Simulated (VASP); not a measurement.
The system is S.

```
S
1.0
     5.38300    3.10788    1.40833
    -5.38300    3.10788    1.40833
     0.00000   -6.21575    1.40833
S
6
Direct
  0.58450 0.35100 0.24650
  0.24650 0.58450 0.35100
  0.35100 0.24650 0.58450
  0.41550 0.64900 0.75350
  0.75350 0.41550 0.64900
  0.64900 0.75350 0.41550
```

| Item | Value |
| --- | --- |
| Program | VASP 6.6.1 |
| Task | relaxation of cell and atoms |
| Functional | RPBE |
| Potentials or basis | VASP PAW PBE potentials, release 64 (S) |
| Cutoff | 600 eV |
| k mesh | 5 × 5 × 5 |
| Occupations | fermi-dirac, width 0.05 eV |
| Spin | no spin polarisation |

At the start: pressure 3.7 GPa; volume 23.56 Å³/atom.

Task: How do energy, volume and symmetry change on relaxing?

Result: Over 16 steps the energy falls by 114.3 meV/atom and the volume is 42.49 Å³/atom (+80.3 %); space group R-3 (No. 148, to 0.1 Å) before and after.

Step by step:
| step | energy change (eV) | largest force (eV/Å) | pressure (GPa) | volume (Å³) |
| --- | --- | --- | --- | --- |
| 1 | 0.0000 | 0.0797 | 3.67 | 141.37 |
| 2 | -0.0838 | 0.8931 | -0.78 | 152.68 |
| 3 | -0.0928 | 0.6818 | 0.18 | 149.83 |
| 4 | -0.2270 | 0.5134 | 0.23 | 157.28 |
| 5 | -0.4473 | 0.4021 | 0.95 | 180.87 |
| 6 | -0.4579 | 0.6667 | 1.31 | 190.67 |
| 7 | -0.5304 | 0.4668 | 0.33 | 201.88 |
| 8 | -0.5780 | 0.4536 | -0.87 | 220.67 |
| 9 | -0.6470 | 0.2408 | -0.38 | 229.27 |
| 10 | -0.6770 | 0.0646 | 0.25 | 240.64 |
| 11 | -0.6772 | 0.0418 | 0.21 | 239.80 |
| 12 | -0.6772 | 0.0522 | 0.23 | 240.19 |
| 13 | -0.6791 | 0.0885 | 0.07 | 243.92 |
| 14 | -0.6793 | 0.1191 | 0.00 | 245.74 |
| 15 | -0.6825 | 0.0757 | 0.01 | 248.98 |
| 16 | -0.6856 | 0.0083 | 0.03 | 254.95 |

Final structure:
```
S
1.0
     6.15349    3.55272    1.94364
    -6.15349    3.55272    1.94364
     0.00000   -7.10544    1.94364
S
6
Direct
  0.59193 0.38774 0.29257
  0.29257 0.59193 0.38774
  0.38774 0.29257 0.59193
  0.40807 0.61226 0.70743
  0.70743 0.40807 0.61226
  0.61226 0.70743 0.40807
```

Caveat: the volume moved by over 15 % at a fixed basis, so the end points are rough; this functional lacks dispersion, which holds the molecules together, so the pressure and a relaxed volume are unreliable; the PAW data sets were made with another functional, which shifts forces and pressure a little; this functional lacks dispersion, which binds layers or chains, so the pressure and a relaxed spacing across them are unreliable.

Cost: the RPBE cell relaxation behind this (6 atoms in its input) took 16 min of wall time on one MPI rank of Intel Xeon 6975P-C (Granite Rapids). Launch command: `mpirun -np 1 vasp_std > vasp.out`. The host was shared, so the time is rough.
